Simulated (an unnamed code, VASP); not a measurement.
## PbS: VASP beside the unnamed code

Contents of INCAR:

```
SYSTEM = PbS
PREC = Accurate
ENCUT = 520
EDIFF = 1E-6
ISMEAR = 0
SIGMA = 0.03
LREAL = .False.
LASPH = .True.
NELM = 80
ALGO = Normal
ISIF = 2
LWAVE = .False.
LCHARG = .False.
GGA = PE
IVDW = 12
NBANDS = 50
```

The input KPOINTS:

```
Automatic mesh
0
Gamma
  8 8 3
  0 0 0
```

The input POSCAR:

```
PbS
1.0
   -2.9671314639     -2.9671314639      0.0000000000
    2.9671314639     -2.9671314639      0.0000000000
    0.0000000000      0.0000000000     12.6185258554
Pb S
4 4
Direct
    0.5000000000      0.5000000000      0.1175704475
    0.0000000000      0.0000000000      0.3527113426
    0.5000000000      0.5000000000      0.5878522376
    0.0000000000      0.0000000000      0.8229931327
    0.0000000000      0.0000000000      0.1175704475
    0.5000000000      0.5000000000      0.3527113426
    0.0000000000      0.0000000000      0.5878522376
    0.5000000000      0.5000000000      0.8229931327
```

Input for the unnamed code:

```yaml
crystal:
  lattice:
    - [-2.9671314639, -2.9671314639, 0.0]
    - [2.9671314639, -2.9671314639, 0.0]
    - [0.0, 0.0, 12.6185258554]
  atoms:
    - { symbol: Pb, position: [0.5, 0.5, 0.1175704475] }
    - { symbol: Pb, position: [0.0, 0.0, 0.3527113426] }
    - { symbol: Pb, position: [0.5, 0.5, 0.5878522376] }
    - { symbol: Pb, position: [0.0, 0.0, 0.8229931327] }
    - { symbol: S, position: [0.0, 0.0, 0.1175704475] }
    - { symbol: S, position: [0.5, 0.5, 0.3527113426] }
    - { symbol: S, position: [0.0, 0.0, 0.5878522376] }
    - { symbol: S, position: [0.5, 0.5, 0.8229931327] }
basis:
  ecutwfc: 420
kpoints:
  mp_grid: { grid: [8, 8, 3] }
hamiltonian:
  xc: pbe
  dispersion: d3bj
scf:
  occupations: { method: gaussian, width: 0.03 }
output:
  forces: true
  stress: true
  eigenvalues: true
```

Alike in both runs: task single point; functional PBE; dispersion D3(BJ); k mesh 8 × 8 × 3; occupations gaussian, width 0.03 eV; no spin polarisation.

|  | VASP | unnamed code |
| --- | --- | --- |
| version | VASP 6.6.1 | unnamed code |
| potentials or method | VASP PAW PBE potentials, release 64 (Pb_d, S) | scalar-relativistic, plane waves, PAW |
| plane-wave cutoff (eV) | 520 | 420 |
| valence electrons in the cell | 80 | 80 |

```tsv
	VASP	unnamed code	unnamed code less VASP
gap on the k mesh at the Fermi level (eV)	0.70	0.69	-0.004
least direct gap on the mesh (eV)	0.70	0.69	-0.004
pressure (GPa)	-1.5	-1.4	+0.06
traceless stress, the component that is largest in VASP (GPa)	-1.77	-1.77	+0.003
rms of the force components (eV/Å)	0.125	0.125	-0.0002
```

Atom by atom the forces differ by 0.001 eV/Å (rms over components).

Neither program's run includes spin-orbit coupling.

How long it took:

|  | VASP | unnamed code |
| --- | --- | --- |
| wall time | not given | 7.3 s |
| run on | 1 core | 2 threads |
| processor | Intel Xeon Platinum 8488C (Sapphire Rapids) | Intel Xeon at 2.8 GHz (Skylake/Cascade Lake) |
| launch command | `mpirun -np 1 vasp_std > vasp.out` | `dft run input.yaml --threads 2 --pin off --max-ram 5120MiB --backend cpu --events-out ev --progress --plain --runs-dir out` |

Each run was timed once on a host shared with other jobs, which can slow it. A time includes anything else that the run computed. The unnamed code was a development build. These times show the scale of the cost.
